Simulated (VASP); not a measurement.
The system is LuH2.

```xyz
3
Lattice="-0.0239 2.5239 2.5135 2.4950 -0.0018 2.5153 2.5443 2.4942 -0.0104" Properties=species:S:1:pos:R:3 pbc="T T T"
Lu    0.1019   -0.0285    0.0019
H     1.2782    1.2067    1.2548
H     3.7602    3.6575    3.8252
```

* Program: VASP 6.6.1
* Task: relaxation of cell and atoms
* Functional: PBEsol
* Potentials or basis: VASP PAW PBE potentials, release 64 (Lu, H)
* Cutoff: 600 eV
* k mesh: 8 × 8 × 8
* Occupations: gaussian, width 0.1 eV
* Spin: no spin polarisation

At the start: pressure -3.6 GPa; volume 10.67 Å³/atom.

Task: How do energy, volume and symmetry change on relaxing?

Result: Over 11 steps the energy falls by 22.5 meV/atom and the volume is 10.22 Å³/atom (-4.3 %); space group Cm (No. 8, to 0.1 Å) before, Fm-3m (No. 225, to 0.1 Å).

The path:
```tsv
step	energy change (eV)	largest force (eV/Å)	pressure (GPa)	volume (Å³)
1	0.0000	0.7709	-3.57	32.02
2	-0.0535	0.3648	-0.85	30.93
3	-0.0616	0.1453	0.97	30.33
4	-0.0656	0.0662	0.33	30.55
5	-0.0658	0.1052	-0.33	30.76
6	-0.0661	0.0855	-0.31	30.68
7	-0.0661	0.0800	-0.17	30.66
8	-0.0661	0.0817	-0.06	30.66
9	-0.0661	0.0836	-0.09	30.67
10	-0.0668	0.0619	-0.21	30.67
11	-0.0676	0.0216	-0.09	30.65
```

Final structure:
```yaml
crystal:
  lattice:
    - [-0.00432, 2.49024, 2.47528]
    - [2.46920, -0.00325, 2.49765]
    - [2.50137, 2.46570, 0.00460]
  atoms:
    - { symbol: Lu, position: [0.98408, 0.02386, 0.99268] }
    - { symbol: H, position: [0.23368, 0.27424, 0.24268] }
    - { symbol: H, position: [0.73391, 0.77532, 0.74122] }
```

Caveat: the PAW data sets were made with another functional, which shifts forces and pressure a little; the relaxation stopped at a loose force limit of 0.05 eV/Å, so its end isn't a converged minimum.

Cost: the PBEsol cell relaxation behind this (3 atoms in its input) took 8.6 min of wall time on one MPI rank of Intel Xeon 6975P-C (Granite Rapids). Launch command: `mpirun -np 1 vasp_std > vasp.out`. The host was shared with other jobs.
